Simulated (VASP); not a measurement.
Set up this calculation in VASP 6.6.1, as the native input.

- Task: electric field gradients
- Functional: PBE
- Potentials or basis: VASP PAW PBE potentials, release 64 (Cu)
- Cutoff: 520 eV
- k mesh: 16 × 16 × 16
- Occupations: fermi-dirac, width 0.08 eV
- Spin: no spin polarisation
- Dipole correction: no
- Further INCAR settings: ALGO = Normal; EDIFF = 1e-08; NBANDS = 12

The structure of Cu lies in POSCAR:

```
Cu
1.0
   -1.4521691463      1.4521691463      1.4521691463
    1.4521691463     -1.4521691463      1.4521691463
    1.4521691463      1.4521691463     -1.4521691463
Cu
1
Direct
    0.0000000000      0.0000000000      0.0000000000
```

This cell differs from its parent crystal: volume scaled by 1.02.

One way to write it, as run:

INCAR

```
PREC = Accurate
ENCUT = 520
EDIFF = 1E-8
ISMEAR = -1
SIGMA = 0.08
LREAL = F
LASPH = T
NELM = 60
ALGO = Normal
ISIF = 2
LWAVE = F
LCHARG = F
GGA = PE
LEFG = T
NBANDS = 12
```

KPOINTS

```
regular mesh
0
Gamma
  16 16 16
```

Potentials or basis: VASP PAW PBE potentials, release 64 (Cu).

Launch:

```sh
$ cat potpaw_PBE.64/Cu/POTCAR > POTCAR
$ mpirun -np 1 vasp_std > vasp.out
```

It gave:

```json
{"Pressure": "-2.1 GPa"}
```

Caveat: without QUAD_EFG the Cq values of the log hold for a quadrupole moment of 1 mb, not for the nuclei.

It took 31 s on 1 thread of Intel(R) Xeon(R) Platinum 8259CL CPU @ 2.50GHz (Skylake/Cascade Lake) (shared host), peak memory 0.13 GiB.
